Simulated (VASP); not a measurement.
Set up this calculation in VASP 6.6.1, as the native input.

```
Task                   : single point
Functional             : PBE
Dispersion             : D3(BJ)
Potentials or basis    : VASP PAW PBE potentials, release 64 (Si, O)
Cutoff                 : 520 eV
k mesh                 : 6 × 4 × 6
Occupations            : gaussian, width 0.1 eV
Spin                   : no spin polarisation
Dipole correction      : no
Further INCAR settings : ALGO = Normal; EDIFF = 1e-06; NBANDS = 25
```

The structure of SiO2 lies in POSCAR:

```
SiO2
1.0
    1.3435865999      2.3274527021     -0.0031686019
   -4.0312343911      2.3276821789      0.0139364529
   -0.0145374198     -1.5496474494      4.5813778506
Si O
2 4
Direct
    0.7499993523      0.2500025373      0.5000084424
    0.2500037806      0.7499972606      0.4999920222
    0.1493631396      0.3845517572      0.3003281390
    0.6493660677      0.8845532978      0.3003226145
    0.3506338446      0.1154458256      0.6996763632
    0.8506338152      0.6154493214      0.6996724189
```

One way to write it, as run:

INCAR

```
SYSTEM = SiO2
ALGO = Normal ; EDIFF = 1E-6
ENCUT = 520 ; GGA = PE
ISIF = 2 ; ISMEAR = 0
IVDW = 12 ; LASPH = .TRUE.
LCHARG = .FALSE. ; LREAL = .FALSE.
LWAVE = .FALSE. ; NBANDS = 25
NELM = 100 ; PREC = Accurate
SIGMA = 0.1
```

KPOINTS

```
k-points
0
G
  6 4 6
  0 0 0
```

Potentials or basis: VASP PAW PBE potentials, release 64 (Si, O).

Run with:

```console
$ cat potpaw_PBE.64/Si/POTCAR potpaw_PBE.64/O/POTCAR > POTCAR
$ mpirun -np 1 vasp_std > vasp.out
```

It gave:

| Item | Value |
| --- | --- |
| Pressure | 0.5 GPa |
| Largest force | 0.014 eV/Å |
| Band gap on the k mesh | 6.17 eV |
| Dispersion energy per atom | -0.187 eV |

Wall time 95 s on 1 thread of Intel(R) Xeon(R) Platinum 8175M CPU @ 2.50GHz (Skylake/Cascade Lake), on a shared host, peak memory 0.23 GiB.
